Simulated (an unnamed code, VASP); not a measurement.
One calculation of BN, two programs

File INCAR:

```
ALGO     = Normal         # electronic algorithm
EDIFF    = 1E-6           # SCF threshold, eV
ENCUT    = 600            # plane-wave cutoff, eV
GGA_COMPAT= F            
ISIF     = 2              # what is computed and relaxed
ISMEAR   = 0              # smearing method
LASPH    = T              # aspherical terms in the spheres
LCHARG   = F              # write CHGCAR
LREAL    = F              # projectors in reciprocal space
LWAVE    = F              # write WAVECAR
NBANDS   = 16             # bands
NELM     = 120            # most SCF steps
PREC     = Accurate       # precision mode
SIGMA    = 0.02           # smearing width, eV
```

The input KPOINTS:

```
k-points
0
Gamma
  12 12 4
```

The input POSCAR:

```
BN
1.0
    2.4883253676      0.0000000000      0.0000000000
   -1.2441626838      2.1549529812      0.0000000000
    0.0000000000      0.0000000000      6.4943347756
B N
2 2
Direct
    0.3333333333      0.6666666667      0.2500000000
    0.6666666667      0.3333333333      0.7500000000
    0.3333333333      0.6666666667      0.7500000000
    0.6666666667      0.3333333333      0.2500000000
```

Input for the unnamed code:

```yaml
crystal:
  lattice:
    - [2.4883253676, 0.0, 0.0]
    - [-1.2441626838, 2.1549529812, 0.0]
    - [0.0, 0.0, 6.4943347756]
  atoms:
    - { symbol: B, position: [0.3333333333, 0.6666666667, 0.25] }
    - { symbol: B, position: [0.6666666667, 0.3333333333, 0.75] }
    - { symbol: "N", position: [0.3333333333, 0.6666666667, 0.75] }
    - { symbol: "N", position: [0.6666666667, 0.3333333333, 0.25] }
basis:
  ecutwfc: 420
kpoints:
  mp_grid: { grid: [12, 12, 4] }
  band_path:
    path:
      - [[0.0, 0.0, 0.0], [0.5, 0.0, 0.0], [0.33333333, 0.33333333, 0.0], [0.0, 0.0, 0.0], [0.0, 0.0, 0.5], [0.5, 0.0, 0.5], [0.33333333, 0.33333333, 0.5], [0.0, 0.0, 0.5]]
      - [[0.5, 0.0, 0.5], [0.5, 0.0, 0.0]]
      - [[0.33333333, 0.33333333, 0.5], [0.33333333, 0.33333333, 0.0]]
    npoints: 10
hamiltonian:
  xc: lda
  pseudopotentials: { kind: paw, paw: { folder: soft_1 } }
scf:
  occupations: { method: gaussian, width: 0.02 }
  n_extra_bands: 8
output:
  forces: true
  stress: true
  eigenvalues: true
```

Alike in both runs: task single point; functional LDA; k mesh 12 × 12 × 4; occupations gaussian, width 0.02 eV; no spin polarisation.

|  | VASP | unnamed code |
| --- | --- | --- |
| version | VASP 6.6.1 | unnamed code |
| potentials or method | VASP PAW LDA potentials, release 64 (B, N), cutoff 600 eV | scalar-relativistic, plane waves, PAW |
| valence electrons in the cell | 16 | 16 |

The unnamed code gave:

* gap on the k mesh at the Fermi level (eV): 4.07
* least direct gap on the mesh (eV): 4.48
* pressure (GPa): 0.0
* traceless stress, the component that is largest in VASP (GPa): -0.01

Problem. What did VASP give for the same quantities?

Solution. gap on the k mesh at the Fermi level (eV): 4.05; least direct gap on the mesh (eV): 4.47; pressure (GPa): 0.5; traceless stress, the component that is largest in VASP (GPa): -0.75.

LDA's correlation is that of Perdew and Zunger in VASP and of Perdew and Wang (1992) in the unnamed code.

How long it took:

|  | unnamed code | VASP |
| --- | --- | --- |
| wall time | 1.7 s | not given |
| run on | 2 threads | 1 core |
| processor | Intel Xeon Platinum 8375C (Ice Lake) | Intel Xeon Platinum 8488C (Sapphire Rapids) |
| launch command | `dft run input.yaml --threads 2 --pin off --max-ram 6144MiB --backend cpu --events-out ev --progress --plain --runs-dir out` | `mpirun -np 1 vasp_std > vasp.out` |

Each run was timed once on a host shared with other jobs, which can slow it. A run may also have computed things that aren't shown. The unnamed code was a development build.
